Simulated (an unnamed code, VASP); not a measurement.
## One calculation of Hg, two programs

The input INCAR:

```
SYSTEM = Hg
PREC = Accurate
ENCUT = 520
EDIFF = 1E-6
ISMEAR = -1
SIGMA = 0.1
LREAL = .False.
LASPH = .True.
NELM = 80
ALGO = Normal
ISIF = 2
LWAVE = .False.
LCHARG = .False.
NBANDS = 19
```

KPOINTS

```
Automatic mesh
0
Gamma
  12 12 12
  0 0 0
```

POSCAR

```
Hg
1.0
    0.0000000000      2.4307906603      2.4307906603
    2.4307906603      0.0000000000      2.4307906603
    2.4307906603      2.4307906603      0.0000000000
Hg
2
Direct
   -0.1250000000     -0.1250000000     -0.1250000000
    0.1250000000      0.1250000000      0.1250000000
```

Input for the unnamed code:

```yaml
crystal:
  lattice:
    - [0.0, 2.4307906603, 2.4307906603]
    - [2.4307906603, 0.0, 2.4307906603]
    - [2.4307906603, 2.4307906603, 0.0]
  atoms:
    - { symbol: Hg, position: [-0.125, -0.125, -0.125] }
    - { symbol: Hg, position: [0.125, 0.125, 0.125] }
kpoints:
  mp_grid: { grid: [12, 12, 12] }
  band_path:
    path:
      - [0.0, 0.0, 0.0]
      - [0.5, 0.0, 0.5]
      - [0.625, 0.25, 0.625]
      - [0.375, 0.375, 0.75]
      - [0.0, 0.0, 0.0]
      - [0.5, 0.5, 0.5]
      - [0.5, 0.25, 0.75]
      - [0.5, 0.0, 0.5]
    npoints: 8
scf:
  occupations: { method: fermi_dirac, width: 0.1 }
hamiltonian:
  xc: lda
  pseudopotentials: { kind: all_electron, lapw: { basis_error: 0.001 } }
output:
  forces: true
  stress: true
  eigenvalues: true
  populations: true
  dos: { projected: true, de: 0.2, e_range: [-14, 8] }
```

Change from the starting cell: volume scaled by 0.43, LAPW.

Alike in both runs: task single point; functional LDA; k mesh 12 × 12 × 12; occupations fermi-dirac, width 0.1 eV; no spin polarisation.

```csv
,VASP,unnamed code
version,VASP 6.6.1,unnamed code
potentials or method,"VASP PAW LDA potentials, release 64 (Hg), cutoff 520 eV","all-electron LAPW, scalar-relativistic"
```

|  | VASP | unnamed code | unnamed code less VASP |
| --- | --- | --- | --- |
| pressure (GPa) | 311.1 | 291.8 | -19.34 |

LDA's correlation is that of Perdew and Zunger in VASP and of Perdew and Wang (1992) in the unnamed code. Both programs put the cell under a high pressure, so it lies far from rest at this level. The unnamed code ran all-electron here, and VASP with PAW potentials.

Spin-orbit coupling is off throughout. Noted on VASP's run: the cell as given lies far from equilibrium.

Time and hardware:

- unnamed code: 105 s of wall time on 1 thread of an Arm Neoverse V1, started by `dft run input.yaml --threads 1 --pin off --max-ram 2048MiB --backend cpu --events-out ev --progress --plain --runs-dir out`.

Each time is that of a single run on a host shared with other jobs, which can slow it. A run may also have computed things that aren't shown. The unnamed code was a development build.
